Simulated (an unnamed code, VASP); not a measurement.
**Sr8Ti8HO24: VASP beside the unnamed code**

```
Sr Ti O H
1.0
     7.81056    0.00000    0.00000
     0.00000    7.81056    0.00000
     0.00000    0.00000    7.81056
Sr Ti O H
8 8 24 1
Direct
  0.25256 0.25213 0.25174
  0.25549 0.24402 0.75181
  0.26547 0.75767 0.25173
  0.26069 0.75636 0.75205
  0.74025 0.24828 0.25195
  0.74213 0.24338 0.75186
  0.72900 0.76098 0.25179
  0.74054 0.75205 0.75216
  0.99811 0.99135 0.00550
  0.99806 0.99116 0.49859
  0.99884 0.49294 0.98541
  0.99896 0.49312 0.51877
  0.49807 0.00376 0.00133
  0.49797 0.00369 0.50220
  0.49820 0.50140 0.00079
  0.49813 0.50144 0.50264
  0.24717 0.99931 0.99757
  0.24721 0.99854 0.50575
  0.24636 0.50433 0.01440
  0.24627 0.50543 0.48929
  0.74880 0.00455 0.00629
  0.74881 0.00542 0.49701
  0.75016 0.50026 0.98372
  0.75030 0.49964 0.52004
  0.00094 0.25516 0.96840
  0.00172 0.25541 0.53500
  0.99508 0.75001 0.04900
  0.99435 0.74988 0.45445
  0.49610 0.25210 0.00985
  0.49536 0.25215 0.49352
  0.50037 0.75262 0.99392
  0.50124 0.75270 0.50930
  0.00212 0.04074 0.25156
  0.99382 0.96621 0.75148
  0.98380 0.47236 0.25187
  0.01305 0.54638 0.75203
  0.49406 0.99579 0.25162
  0.50187 0.01047 0.75166
  0.51241 0.51009 0.25171
  0.48331 0.49374 0.75170
  0.99190 0.59837 0.25260
```

Alike in both runs: task single point; functional PBE; k mesh 2 × 2 × 2; occupations gaussian, width 0.05 eV; collinear spin.

```csv
,VASP,unnamed code
version,VASP 6.6.1,unnamed code
potentials or method,"VASP PAW PBE potentials, release 64 (Sr_sv, Ti_sv, O, H)","scalar-relativistic, plane waves, PAW"
plane-wave cutoff (eV),520,420
valence electrons in the cell,321,321
```

VASP gave:

| Item | Value |
| --- | --- |
| gap on the k mesh at the Fermi level (eV) | none |
| rms of the force components (eV/Å) | 0.021 |
| net moment per atom (μB) | 0.00 |
| size of the moment on the site where the two differ most (μB) | 0.00 |

Q: What did the unnamed code give for the same quantities?

A: gap on the k mesh at the Fermi level (eV): none; rms of the force components (eV/Å): 0.020; net moment per atom (μB): 0.02; size of the moment on the site where the two differ most (μB): 0.11.

Site moments also hang on the region over which each program counts them. Atom by atom the forces differ by 0.017 eV/Å (rms over components). A gap of «none» marks a metal or a gap that the smearing closes.

The k mesh is coarse, so the values compare programs but aren't converged.

Time and hardware:

- unnamed code: 6.2 min of wall time on 4 threads of an Arm Neoverse N1, started by `dft run input.yaml --threads 4 --pin off --max-ram 10240MiB --backend cpu --events-out ev --progress --plain --runs-dir out`.

Each run was timed once on a host shared with other jobs, which can slow it. A time includes anything else that the run computed. The unnamed code was a development build. These times show the scale of the cost.
